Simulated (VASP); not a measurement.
The system is LaBe2.

```
La Be
1.0
     3.75996    0.00000    0.00000
    -1.87998    3.25622    0.00000
     0.00000    0.00000    4.08733
La Be
1 2
Direct
  0.00000 0.00000 0.00000
  0.33333 0.66667 0.27736
  0.33333 0.66667 0.72264
```

The cell was generated, and may not be a known phase.

```yaml
Program: VASP 6.6.1
Task: relaxation of cell and atoms
Functional: PBE
Potentials_or_basis: VASP PAW PBE potentials, release 64 (La, Be)
Cutoff: 600 eV
k_mesh: 6 × 6 × 5
Occupations: gaussian, width 0.2 eV
Spin: no spin polarisation
```

At the start: pressure 27.0 GPa; volume 16.68 Å³/atom.

Problem. Where does the relaxation end?

Solution. Over 8 steps the energy falls by 883.1 meV/atom and the volume is 25.45 Å³/atom (+52.6 %); space group P-6m2 (No. 187, to 0.1 Å) before and after.

The path:
```tsv
step	energy change (eV)	largest force (eV/Å)	pressure (GPa)	volume (Å³)
1	0.0000	0.0334	26.99	50.04
2	-2.3066	1.3955	1.05	72.78
3	-2.3347	1.6154	-3.10	83.53
4	-2.3667	1.5455	-1.77	79.26
5	-2.6258	0.4427	-1.36	78.69
6	-2.6401	0.0066	-1.04	78.49
7	-2.6402	0.0409	-1.07	78.51
8	-2.6492	0.0077	-0.17	76.35
```

Final structure:
```xyz
3
Lattice="4.7128 0.0000 0.0000 -2.3564 4.0814 0.0000 0.0000 0.0000 3.9693" Properties=species:S:1:pos:R:3 pbc="T T T"
La    0.0000    0.0000    3.9693
Be    0.0000    2.7209    1.0103
Be    0.0000    2.7209    2.9591
```

Caveat: the volume moved by over 15 % at a fixed basis, so the end points are rough.

Time and hardware: the PBE cell relaxation behind this (3 atoms in its input) took 3.5 min of wall time on one MPI rank of Intel Xeon 8481C. Command: `mpirun -np 1 vasp_std > vasp.out`. The host was shared, so the time is rough.
